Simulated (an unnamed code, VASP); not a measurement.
**Y2TaN3 in VASP and in the unnamed code**

The input INCAR:

```
ALGO     = Normal         # electronic algorithm
EDIFF    = 1E-6           # SCF threshold, eV
ENCUT    = 600            # plane-wave cutoff, eV
GGA      = PE             # functional
GGA_COMPAT= F            
ISIF     = 2              # what is computed and relaxed
ISMEAR   = 0              # smearing method
ISPIN    = 2              # spin polarisation
LASPH    = T              # aspherical terms in the spheres
LCHARG   = F              # write CHGCAR
LMAXMIX  = 4              # l up to which the mixer works
LORBIT   = 11             # projections on sites
LREAL    = F              # projectors in reciprocal space
LWAVE    = F              # write WAVECAR
MAGMOM   = 0 0 1.65 -0.38 -0.38 -0.38 # initial moments
NBANDS   = 37             # bands
NELM     = 200            # most SCF steps
PREC     = Accurate       # precision mode
SIGMA    = 0.1            # smearing width, eV
```

KPOINTS

```
k-points
0
Gamma
  6 6 12
```

File POSCAR:

```
Y2TaN3
1.0
    6.0159911695      0.0000000000      0.0000000000
   -3.0079955847      5.2100011817      0.0000000000
    0.0000000000      0.0000000000      3.1169936102
Y Ta N
2 1 3
Direct
    0.3333333333      0.6666666667      0.0000000000
    0.6666666667      0.3333333333      0.0000000000
    0.0000000000      0.0000000000      0.0000000000
    0.5000000000      0.0000000000      0.5000000000
    0.5000000000      0.5000000000      0.5000000000
    0.0000000000      0.5000000000      0.5000000000
```

Input for the unnamed code:

```yaml
crystal:
  lattice:
    - [6.0159911695, 0.0, 0.0]
    - [-3.0079955847, 5.2100011817, 0.0]
    - [0.0, 0.0, 3.1169936102]
  atoms:
    - { symbol: "Y", position: [0.3333333333, 0.6666666667, 0.0] }
    - { symbol: "Y", position: [0.6666666667, 0.3333333333, 0.0] }
    - { symbol: Ta, position: [0.0, 0.0, 0.0], spin: 1.65 }
    - { symbol: "N", position: [0.5, 0.0, 0.5], spin: -0.38 }
    - { symbol: "N", position: [0.5, 0.5, 0.5], spin: -0.38 }
    - { symbol: "N", position: [0.0, 0.5, 0.5], spin: -0.38 }
basis:
  ecutwfc: 420
kpoints:
  mp_grid: { grid: [6, 6, 12] }
  band_path:
    path:
      - [[0.0, 0.0, 0.0], [0.5, 0.0, 0.0], [0.33333333, 0.33333333, 0.0], [0.0, 0.0, 0.0], [0.0, 0.0, 0.5], [0.5, 0.0, 0.5], [0.33333333, 0.33333333, 0.5], [0.0, 0.0, 0.5]]
      - [[0.5, 0.0, 0.5], [0.5, 0.0, 0.0]]
      - [[0.33333333, 0.33333333, 0.5], [0.33333333, 0.33333333, 0.0]]
    npoints: 14
hamiltonian:
  xc: pbe
scf:
  occupations: { method: gaussian, width: 0.1 }
  n_extra_bands: 15
output:
  forces: true
  stress: true
  eigenvalues: true
  populations: true
  dos: { projected: true, de: 0.02, nscf_kmesh: { grid: [8, 8, 15] } }
  bader: true
  write_density: true
  write_potential: true
  elf: true
  volumetric_format: npy
magnetization:
  spin_polarized: true
checkpoint:
  read: start.run
  write: ck
  compress: false
  write_wavefunctions: false
  write_every: 100000
```

Alike in both runs: task single point; functional PBE; k mesh 6 × 6 × 12; occupations gaussian, width 0.1 eV; collinear spin.

```csv
,VASP,unnamed code
version,VASP 6.6.1,unnamed code
potentials or method,"VASP PAW PBE potentials, release 64 (Y_sv, Ta_pv, N)","scalar-relativistic, plane waves, PAW"
plane-wave cutoff (eV),600,420
valence electrons in the cell,48,50
```

The unnamed code gave:

| Quantity | Value |
| --- | --- |
| gap on the k mesh at the Fermi level (eV) | none |
| pressure (GPa) | 0.0 |
| traceless stress, the component that is largest in VASP (GPa) | 0.01 |
| net moment per atom (μB) | 0.18 |
| size of the moment on the site where the two differ most (μB) | 1.50 |

Estimate VASP's values.

gap on the k mesh at the Fermi level (eV): none; pressure (GPa): -1.3; traceless stress, the component that is largest in VASP (GPa): -1.04; net moment per atom (μB): 0.00; size of the moment on the site where the two differ most (μB): 0.00.

The net moments are unlike, so the other rows may belong to different states. Site moments also hang on the region over which each program counts them. A gap of «none» marks a metal or a gap that the smearing closes. VASP's potentials hold 48 valence electrons a cell and the unnamed code's 50, so a difference there can come from the potentials and not from the codes. The unnamed code's warnings: stability check not made.

Spin-orbit coupling is off throughout.

Run times:

- unnamed code: 196 s of wall time on 1 thread of an Intel Xeon at 2.5 GHz (Skylake/Cascade Lake), started by `dft run input.yaml --threads 1 --pin off --max-ram 2560MiB --backend cpu --events-out ev --progress --plain --runs-dir out`.

Each time is that of a single run on a shared host, so it is rough. A run may also have computed things that aren't shown. The unnamed code was a development build.
